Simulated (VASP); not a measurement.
# Au: single point with PBE

The system is Au, a slab with vacuum.

```
Au
1.0
     2.65802    0.00000    0.00000
     0.00000    2.65802    0.00000
     0.00000    0.00000   23.80000
Au
1
Direct
  0.00000 0.00000 0.46218
```

```
Program                : VASP 6.6.1
Task                   : single point
Functional             : PBE
Potentials or basis    : VASP PAW PBE potentials, release 64 (Au)
Cutoff                 : 400 eV
k mesh                 : 11 × 11 × 1
Occupations            : fermi-dirac, width 0.05 eV
Spin                   : no spin polarisation
Dipole correction      : yes
Further INCAR settings : ALGO = Normal; EDIFF = 1e-06; NBANDS = 12; NELMDL = -8
```

```json
{
 "Band gap on the k mesh": "zero (an odd number of electrons rules out a gap without spin polarisation)"
}
```

Levels at points of the mesh, in eV from the Fermi level:
```
           k point  band 3  band 4  band 5  band 6  band 7  band 8  band 9  band 10
(0.00, 0.00, 0.00)   -2.62   -1.29   -1.29   -0.67    1.89    5.50    5.90     5.93
```

Wall time 43 s on 1 thread of Intel(R) Xeon(R) Processor (Emerald Rapids), with other jobs on the host, peak memory 0.22 GiB.

Caveat: spin-orbit coupling is left out, which moves the levels of the heavy elements.
